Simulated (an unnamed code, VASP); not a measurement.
**Si2Br3: VASP beside the unnamed code**

Contents of INCAR:

```
ALGO = Normal
EDIFF = 1E-6
EDIFFG = -0.01
ENCUT = 600
GGA = PE
IBRION = 2
ISIF = 3
ISMEAR = 0
LASPH = True
LCHARG = False
LREAL = False
LWAVE = False
NELM = 80
NSW = 100
PREC = Accurate
SIGMA = 0.1
```

File KPOINTS:

```
k-points
0
Gamma
  8 8 8
```

Contents of POSCAR:

```
Si2Br3
1.0
    5.7931155708      0.0000000000      0.0000000000
    0.0000000000      5.7931155708      0.0000000000
    0.0000000000      0.0000000000      5.0141615265
Si Br
2 3
Direct
    0.0000000000      0.0000000000      0.5000000000
    0.5000000000      0.5000000000      0.5000000000
    0.0000000000      0.0000000000      0.0000000000
    0.0000000000      0.5000000000      0.0000000000
    0.5000000000      0.0000000000      0.0000000000
```

Input for the unnamed code:

```yaml
crystal:
  lattice:
    - [5.7931155708, 0.0, 0.0]
    - [0.0, 5.7931155708, 0.0]
    - [0.0, 0.0, 5.0141615265]
  atoms:
    - { symbol: Si, position: [0.0, 0.0, 0.5] }
    - { symbol: Si, position: [0.5, 0.5, 0.5] }
    - { symbol: Br, position: [0.0, 0.0, 0.0] }
    - { symbol: Br, position: [0.0, 0.5, 0.0] }
    - { symbol: Br, position: [0.5, 0.0, 0.0] }
basis:
  ecutwfc: 420
kpoints:
  mp_grid: { grid: [8, 8, 8] }
hamiltonian:
  xc: pbe
scf:
  occupations: { method: gaussian, width: 0.1 }
output:
  forces: true
  stress: true
  eigenvalues: true
relax:
  adjacent_minimum: "off"
  f_tol: 0.01
  max_steps: 80
  cell: { stress_tol: 0.05 }
```

Alike in both runs: task relaxation of cell and atoms; functional PBE; k mesh 8 × 8 × 8; occupations gaussian, width 0.1 eV; no spin polarisation.

|  | VASP | unnamed code |
| --- | --- | --- |
| version | VASP 6.6.1 | unnamed code |
| potentials or method | VASP PAW PBE potentials, release 64 (Si, Br) | scalar-relativistic, plane waves, PAW |
| plane-wave cutoff (eV) | 600 | 420 |
| valence electrons in the cell | 29 | 29 |

VASP gave:

| Property | Result |
| --- | --- |
| gap on the k mesh at the Fermi level, each at its own relaxed structure (eV) | none |
| relaxed volume (Å³/atom) | 31.84 |
| relaxed length of the cell vector where the two differ most in proportion (Å) | 5.181 |

Problem. Which values does the unnamed code return?

Solution. gap on the k mesh at the Fermi level, each at its own relaxed structure (eV): none; relaxed volume (Å³/atom): 31.83; relaxed length of the cell vector where the two differ most in proportion (Å): 5.180.

A gap of «none» marks a metal or a gap that the smearing closes.

Run times:

|  | VASP | unnamed code |
| --- | --- | --- |
| wall time | not given | 240 s |
| run on | 1 core | 1 thread |
| processor | Intel Xeon 6975P-C (Granite Rapids) | Intel Xeon at 2.5 GHz (Skylake/Cascade Lake) |
| launch command | `mpirun -np 1 vasp_std > vasp.out` | `dft run input.yaml --threads 1 --pin off --max-ram 2560MiB --backend cpu --events-out ev --progress --plain --runs-dir out` |

Each run was timed once on a host shared with other jobs, which can slow it. The unnamed code's time covers its whole relaxation, of 7 steps. The unnamed code was a development build. These times show the scale of the cost.
